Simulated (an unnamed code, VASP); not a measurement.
## Al2O3: VASP beside the unnamed code

```
Al O
1.0
     4.78122    0.00000    0.00000
    -2.39061    4.14066    0.00000
     0.00000    0.00000   26.52939
Al O
12 18
Direct
  0.33333 0.66667 0.29095
  0.00000 0.00000 0.32815
  0.66667 0.33333 0.33831
  0.33333 0.66667 0.40999
  0.00000 0.00000 0.42682
  0.66667 0.33333 0.49014
  0.33333 0.66667 0.50986
  0.00000 0.00000 0.57318
  0.66667 0.33333 0.59001
  0.33333 0.66667 0.66169
  0.00000 0.00000 0.67185
  0.66667 0.33333 0.70905
  0.68281 0.02618 0.29491
  0.97382 0.65663 0.29491
  0.34337 0.31719 0.29491
  0.00068 0.31184 0.37653
  0.68816 0.68884 0.37653
  0.31116 0.99932 0.37653
  0.33190 0.35943 0.45909
  0.64057 0.97247 0.45909
  0.02753 0.66810 0.45909
  0.66810 0.64057 0.54091
  0.35943 0.02753 0.54091
  0.97247 0.33190 0.54091
  0.99932 0.68816 0.62347
  0.31184 0.31116 0.62347
  0.68884 0.00068 0.62347
  0.31719 0.97382 0.70509
  0.02618 0.34337 0.70509
  0.65663 0.68281 0.70509
```

Alike in both runs: functional PBE; dispersion D3(BJ); k mesh 6 × 6 × 1; occupations gaussian, width 0.03 eV; no spin polarisation.

The unnamed code relaxed the structure, and its values are those at the end. VASP's run is a single point on that final structure, the one shown.

|  | VASP | unnamed code |
| --- | --- | --- |
| version | VASP 6.6.1 | unnamed code |
| potentials or method | VASP PAW PBE potentials, release 64 (Al, O) | scalar-relativistic, plane waves, PAW |
| plane-wave cutoff (eV) | 520 | 420 |
| valence electrons in the cell | 144 | 144 |

VASP gave:

| Quantity | Value |
| --- | --- |
| gap on the k mesh at the Fermi level (eV) | 4.85 |
| least direct gap on the mesh (eV) | 4.85 |
| rms of the force components (eV/Å) | 0.011 |

**Question.** What did the unnamed code give for the same quantities?

**Answer.** gap on the k mesh at the Fermi level (eV): 4.85; least direct gap on the mesh (eV): 4.85; rms of the force components (eV/Å): 0.000.

The unnamed code's warnings: xc potential rough in thin density.

Cost of the runs:

- unnamed code: 64 s of wall time on 4 threads of an Arm Neoverse V2, started by `dft run input.yaml --threads 4 --pin off --max-ram 12288MiB --backend cpu --events-out ev --progress --plain --runs-dir out`.

Each run was timed once on a shared host, so it is rough. The unnamed code's time covers its whole relaxation, of 5 steps. The unnamed code was a development build. These times show the scale of the cost.
